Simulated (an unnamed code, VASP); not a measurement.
# One calculation of MgSnO4, two programs

INCAR

```
SYSTEM = MgSnO4
PREC = Accurate
ENCUT = 520
EDIFF = 1E-6
ISMEAR = 0
SIGMA = 0.1
LREAL = .FALSE.
LASPH = .TRUE.
NELM = 80
ALGO = Normal
ISIF = 2
LWAVE = .FALSE.
LCHARG = .TRUE.
GGA = PE
LELF = .TRUE.
LVHAR = .TRUE.
NBANDS = 29
```

KPOINTS

```
regular mesh
0
G
  4 4 4
  0 0 0
```

The input POSCAR:

```
MgSnO4
1.0
    4.5117032000      0.0000000000      0.0000000000
    0.0000000000      4.5117032000      0.0000000000
    0.0000000000      0.0000000000      4.2980028500
Mg Sn O
1 1 4
Direct
    0.5000000000      0.5000000000      0.5000000000
    0.0000000000      0.0000000000      0.5000000000
    0.0000000000      0.5000000000      0.2000788000
    0.5000000000      0.0000000000      0.7999212000
    0.0000000000      0.5000000000      0.7999212000
    0.5000000000      0.0000000000      0.2000788000
```

Input for the unnamed code:

```yaml
crystal:
  lattice:
    - [4.5117032, 0.0, 0.0]
    - [0.0, 4.5117032, 0.0]
    - [0.0, 0.0, 4.29800285]
  atoms:
    - { symbol: Mg, position: [0.5, 0.5, 0.5] }
    - { symbol: Sn, position: [0.0, 0.0, 0.5] }
    - { symbol: O, position: [0.0, 0.5, 0.2000788] }
    - { symbol: O, position: [0.5, 0.0, 0.7999212] }
    - { symbol: O, position: [0.0, 0.5, 0.7999212] }
    - { symbol: O, position: [0.5, 0.0, 0.2000788] }
basis:
  ecutwfc: 420
kpoints:
  mp_grid: { grid: [4, 4, 4] }
hamiltonian:
  xc: pbe
scf:
  occupations: { method: gaussian, width: 0.1 }
  lower_state_search: "off"
output:
  forces: true
  stress: true
  eigenvalues: true
```

Alike in both runs: task single point; functional PBE; k mesh 4 × 4 × 4; occupations gaussian, width 0.1 eV; no spin polarisation.

```csv
,VASP,unnamed code
version,VASP 6.6.1,unnamed code
potentials or method,"VASP PAW PBE potentials, release 64 (Mg, Sn_d, O)","scalar-relativistic, plane waves, PAW"
plane-wave cutoff (eV),520,420
valence electrons in the cell,40,48
```

|  | VASP | unnamed code | unnamed code less VASP |
| --- | --- | --- | --- |
| gap on the k mesh at the Fermi level (eV) | none | none | - |
| pressure (GPa) | -16.4 | -16.2 | +0.18 |
| traceless stress, the component that is largest in VASP (GPa) | -7.91 | -8.12 | -0.206 |
| rms of the force components (eV/Å) | 0.100 | 0.116 | +0.0163 |

Atom by atom the forces differ by 0.016 eV/Å (rms over components). A gap of «none» marks a metal or a gap that the smearing closes. VASP's potentials hold 40 valence electrons a cell and the unnamed code's 48, so a difference there can come from the potentials and not from the codes.

The k mesh is coarse, so the values compare programs but aren't converged.

Run times:

|  | unnamed code | VASP |
| --- | --- | --- |
| wall time | 10 s | not given |
| run on | 1 thread | 1 core |
| processor | Intel Xeon at 2.5 GHz (Skylake/Cascade Lake) | virtual AMD Turin |
| launch command | `dft run input.yaml --threads 1 --pin off --max-ram 2560MiB --backend cpu --events-out ev --progress --plain --runs-dir out` | `mpirun -np 1 vasp_std > vasp.out` |

Each run was timed once on a shared host, so it is rough. A time includes anything else that the run computed. The unnamed code was a development build.
